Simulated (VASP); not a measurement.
# GePt (Pnma) in VASP: further runs, part 2 of 2

VASP 6.6.1. Earlier steps stand in the parts before.

### 3 Single point, PBE

Contents of INCAR:

```
ALGO     = Normal         # electronic algorithm
EDIFF    = 1E-6           # SCF threshold, eV
ENCUT    = 520            # plane-wave cutoff, eV
GGA      = PE             # functional
ISIF     = 2              # what is computed and relaxed
ISMEAR   = 0              # smearing method
LASPH    = T              # aspherical terms in the spheres
LCHARG   = F              # write CHGCAR
LREAL    = Auto         
LUSENCCL = F            
LWAVE    = F              # write WAVECAR
NBANDS   = 214            # bands
NELM     = 80             # most SCF steps
PREC     = Accurate       # precision mode
SIGMA    = 0.1            # smearing width, eV
```

Contents of KPOINTS:

```
Automatic mesh
0
Gamma
  4 4 4
  0.5 0.5 0.5
```

Contents of POSCAR:

```
GePt
1.0
   -5.8271352136      0.0000000000      6.1905450715
   -5.8271352136      0.0000000000     -6.1905450715
    5.8271352136     -7.4890374376      0.0000000000
Ge Pt
16 16
Direct
    0.4496305654      0.8621392763      0.1250000000
    0.1996305654      0.6121392763      0.6250000000
    0.9496305654      0.3621392763      0.1250000000
    0.6996305654      0.1121392763      0.6250000000
    0.8003694346      0.3878607237      0.3750000000
    0.5503694346      0.1378607237      0.8750000000
    0.3003694346      0.8878607237      0.3750000000
    0.0503694346      0.6378607237      0.8750000000
    0.3878607237      0.3003694346      0.3750000000
    0.1378607237      0.0503694346      0.8750000000
    0.8878607237      0.8003694346      0.3750000000
    0.6378607237      0.5503694346      0.8750000000
    0.8621392763      0.9496305654      0.1250000000
    0.6121392763      0.6996305654      0.6250000000
    0.3621392763      0.4496305654      0.1250000000
    0.1121392763      0.1996305654      0.6250000000
    0.6581149057      0.4651010734      0.1250000000
    0.4081149057      0.2151010734      0.6250000000
    0.1581149057      0.9651010734      0.1250000000
    0.9081149057      0.7151010734      0.6250000000
    0.5918850943      0.7848989266      0.3750000000
    0.3418850943      0.5348989266      0.8750000000
    0.0918850943      0.2848989266      0.3750000000
    0.8418850943      0.0348989266      0.8750000000
    0.7848989266      0.0918850943      0.3750000000
    0.5348989266      0.8418850943      0.8750000000
    0.2848989266      0.5918850943      0.3750000000
    0.0348989266      0.3418850943      0.8750000000
    0.4651010734      0.1581149057      0.1250000000
    0.2151010734      0.9081149057      0.6250000000
    0.9651010734      0.6581149057      0.1250000000
    0.7151010734      0.4081149057      0.6250000000
```

Potentials or basis: VASP PAW PBE potentials, release 64 (Ge_d, Pt).

Command:

```console
$ cat potpaw_PBE.64/Ge_d/POTCAR potpaw_PBE.64/Pt/POTCAR > POTCAR
$ mpirun -np 1 vasp_std > vasp.out
```

OUTCAR:

```text
EDIFF = 1E-6
   ENCUT = 520
   GGA = PE
   ISIF = 2
   ISMEAR = 0
   LASPH = T
   LREAL = Auto
   NELM = 80
   PREC = Accurate

 ion  position               nearest neighbor table
   1  0.450  0.862  0.125-  29 2.51  22 2.55  21 2.55  19 2.68  26 2.70  25 2.70
   2  0.200  0.612  0.625-  30 2.51  23 2.55  22 2.55  20 2.68  27 2.70  26 2.70
   3  0.950  0.362  0.125-  31 2.51  24 2.55  23 2.55  17 2.68  28 2.70  27 2.70
   4  0.700  0.112  0.625-  32 2.51  24 2.55  21 2.55  18 2.68  28 2.70  25 2.70
   5  0.800  0.388  0.375-  25 2.51  20 2.55  17 2.55  23 2.68  29 2.70  32 2.70
[... 3376 lines left out ...]
  Total       -1.5598898      0.9949236     -1.3086492      0.0000000      0.0000000     -0.0000000
  in kB       -4.6255621      2.9502603     -3.8805550      0.0000000      0.0000000     -0.0000000
  external PRESSURE =      -1.8519523 kB  Pullay stress =       0.0000000 kB

 VOLUME and BASIS-vectors are now :
 -----------------------------------------------------------------------------
  energy-cutoff  :      520.00
  volume of cell :      540.31
      direct lattice vectors                 reciprocal lattice vectors
    -5.827135214  0.000000000  6.190545071    -0.085805457 -0.066764254  0.080768332
    -5.827135214  0.000000000 -6.190545071    -0.085805457 -0.066764254 -0.080768332
     5.827135214 -7.489037438  0.000000000    -0.000000000 -0.133528509  0.000000000

 POSITION                                       TOTAL-FORCE (eV/Angst)
 -----------------------------------------------------------------------------------
     -6.91547     -0.93613     -2.55365        -0.001752      0.000000      0.017134
     -1.08833     -4.68065     -2.55365        -0.001752     -0.000000      0.017134
     -6.91547     -0.93613      3.63689        -0.001752      0.000000      0.017134
     -1.08833     -4.68065      3.63689        -0.001752     -0.000000      0.017134
     -4.73880     -2.80839      2.55365         0.001752      0.000000     -0.017134
      1.08833     -6.55291      2.55365         0.001752     -0.000000     -0.017134
[... 24 lines left out ...]
     -8.73031     -0.93613      1.90041         0.002659      0.000000      0.015447
     -2.90317     -4.68065      1.90041         0.002659     -0.000000      0.015447
 -----------------------------------------------------------------------------------
    total drift:                                0.000000     -0.000000     -0.000000

  FREE ENERGIE OF THE ION-ELECTRON SYSTEM (eV)
  ---------------------------------------------------
  free  energy   TOTEN  =      -184.7230159728 eV

  energy  without entropy=     -184.6754058962  energy(sigma->0) =     -184.69921093
```

OSZICAR:

```text
N       E                     dE             d eps       ncg     rms          rms(c)
DAV:   1     0.901455794260E+04    0.90146E+04   -0.12249E+05  7770   0.457E+03
DAV:   2     0.175937629159E+04   -0.72552E+04   -0.70203E+04  6420   0.132E+03
DAV:   3     0.545081573907E+02   -0.17049E+04   -0.16297E+04  6540   0.347E+02
DAV:   4    -0.178212246797E+03   -0.23272E+03   -0.21846E+03  7926   0.128E+02
DAV:   5    -0.191458113256E+03   -0.13246E+02   -0.12906E+02  7544   0.297E+01    0.390E+01
DAV:   6    -0.185430260071E+03    0.60279E+01   -0.37845E+01  8152   0.140E+01    0.183E+01
DAV:   7    -0.184883751790E+03    0.54651E+00   -0.36946E+00  7348   0.646E+00    0.902E+00
DAV:   8    -0.184724847180E+03    0.15890E+00   -0.82020E-01  7536   0.250E+00    0.120E+00
DAV:   9    -0.184723302882E+03    0.15443E-02   -0.93535E-02  8398   0.145E+00    0.590E-01
DAV:  10    -0.184723025886E+03    0.27700E-03   -0.10501E-02  8616   0.505E-01    0.163E-01
DAV:  11    -0.184723000664E+03    0.25222E-04   -0.10927E-03  8962   0.116E-01    0.396E-02
DAV:  12    -0.184723015844E+03   -0.15180E-04   -0.17043E-04  8280   0.792E-02    0.134E-02
DAV:  13    -0.184723015973E+03   -0.12846E-06   -0.96207E-06  6280   0.909E-03
   1 F= -.18472302E+03 E0= -.18469921E+03  d E =-.476101E-01
```

Wall time 4.9 min (1 × NVIDIA H100 80GB with 1 thread of AMD EPYC 7R13 (Zen 3), shared host); peak memory 2.2 GiB.

Results:

```yaml
Free_energy: -184.7230 eV
Pressure: -0.2 GPa
Largest_force: 0.017 eV/Å
Band_gap_on_the_k_mesh: zero (bands 192 and 193 overlap by 0.76 eV)
```

Forces in eV/Å, atoms in the order of the input:
```
Ge  -0.002  0.000  0.017
Ge  -0.002  0.000  0.017
Ge  -0.002  0.000  0.017
Ge  -0.002  0.000  0.017
Ge   0.002  0.000 -0.017
Ge   0.002  0.000 -0.017
Ge   0.002  0.000 -0.017
Ge   0.002  0.000 -0.017
Ge   0.002  0.000  0.017
Ge   0.002  0.000  0.017
Ge   0.002  0.000  0.017
Ge   0.002  0.000  0.017
Ge  -0.002  0.000 -0.017
Ge  -0.002  0.000 -0.017
Ge  -0.002  0.000 -0.017
Ge  -0.002  0.000 -0.017
Pt   0.003  0.000 -0.015
Pt   0.003  0.000 -0.015
Pt   0.003  0.000 -0.015
Pt   0.003  0.000 -0.015
Pt  -0.003  0.000  0.015
Pt  -0.003  0.000  0.015
Pt  -0.003  0.000  0.015
Pt  -0.003  0.000  0.015
Pt  -0.003  0.000 -0.015
Pt  -0.003  0.000 -0.015
Pt  -0.003  0.000 -0.015
Pt  -0.003  0.000 -0.015
Pt   0.003  0.000  0.015
Pt   0.003  0.000  0.015
Pt   0.003  0.000  0.015
Pt   0.003  0.000  0.015
```

Caveat: spin-orbit coupling is left out, which moves the levels of the heavy elements.
